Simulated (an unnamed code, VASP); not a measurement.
## One calculation of TaN, two programs

```
CELL_PARAMETERS angstrom
0.00000 2.21132 2.21132
2.21132 0.00000 2.21132
2.21132 2.21132 0.00000
ATOMIC_POSITIONS crystal
Ta 0.50000 0.50000 0.50000
N 0.00000 0.00000 0.00000
```

Alike in both runs: task single point; functional HSE06; k mesh 4 × 4 × 4; occupations fermi-dirac, width 0.05 eV; non-collinear spin, spin-orbit coupling.

|  | VASP | unnamed code |
| --- | --- | --- |
| version | VASP 6.6.1 | unnamed code |
| potentials or method | VASP PAW PBE potentials, release 64 (Ta_pv, N) | unnamed-code PAW |
| plane-wave cutoff (eV) | 520 | 420 |
| valence electrons in the cell | 16 | 18 |

```csv
,VASP,unnamed code,unnamed code less VASP
pressure (GPa),-8.4,-8.6,-0.22
```

The functional is the same, so the differences come from potentials, cutoffs and numerics. VASP's potentials hold 16 valence electrons a cell and the unnamed code's 18, so a difference there can come from the potentials and not from the codes.

The k mesh is coarse, so the values compare programs but aren't converged.

Run times:

|  | VASP | unnamed code |
| --- | --- | --- |
| wall time | not given | 23 s |
| run on | 1 core | 2 threads |
| processor | Intel Xeon Platinum 8259CL (Skylake/Cascade Lake) | Arm Neoverse V1 |
| launch command | `mpirun -np 1 vasp_ncl > vasp.out` | `dft run input.yaml --threads 2 --pin off --max-ram 5632MiB --backend cpu --events-out ev --progress --plain --runs-dir out` |

Each time is that of a single run on a shared host, so it is rough. A time includes anything else that the run computed. The unnamed code was a development build.
